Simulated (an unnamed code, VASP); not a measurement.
**AlH8: VASP beside the unnamed code**

```xyz
9
Lattice="-3.5242 3.5242 1.7205 3.5242 -3.5242 1.7205 3.5242 3.5242 -1.7205" Properties=species:S:1:pos:R:3 pbc="T T T"
Al    0.0000    0.0000    0.0000
H     2.8006    2.8006    0.0000
H     0.7236    0.7236    1.7205
H    -0.7236    0.7236    1.7205
H     3.8907    0.0000    0.0000
H     0.0000    3.1577    0.0000
H     0.0000    3.8907    0.0000
H     3.1577    0.0000    0.0000
H     0.7236   -0.7236    1.7205
```

Change from the starting cell: species swapped into the TiPt8 type (I4/mmm, No. 139).

Alike in both runs: task relaxation of cell and atoms; functional PBE; k mesh 12 × 12 × 12; occupations gaussian, width 0.1 eV; no spin polarisation.

|  | VASP | unnamed code |
| --- | --- | --- |
| version | VASP 6.6.1 | unnamed code |
| potentials or method | VASP PAW PBE potentials, release 64 (Al, H) | scalar-relativistic, plane waves, PAW |
| plane-wave cutoff (eV) | 600 | 420 |
| valence electrons in the cell | 11 | 11 |

```tsv
	VASP	unnamed code	unnamed code less VASP
gap on the k mesh at the Fermi level, each at its own relaxed structure (eV)	none	none	-
relaxed volume (Å³/atom)	9.92	10.55	+0.632
relaxed length of the cell vector where the two differ most in proportion (Å)	5.370	5.518	+0.1488
```

A gap of «none» marks a metal or a gap that the smearing closes. One of these differences is far larger than is usual between the two programs; its cause wasn't traced.

Time and hardware:

- unnamed code: 5.1 min of wall time on 1 thread of an Arm Neoverse N1, started by `dft run input.yaml --threads 1 --pin off --max-ram 2560MiB --backend cpu --events-out ev --progress --plain --runs-dir out`.

Each run was timed once on a shared host, so it is rough. The unnamed code's time covers its whole relaxation, of 14 steps. The unnamed code was a development build.
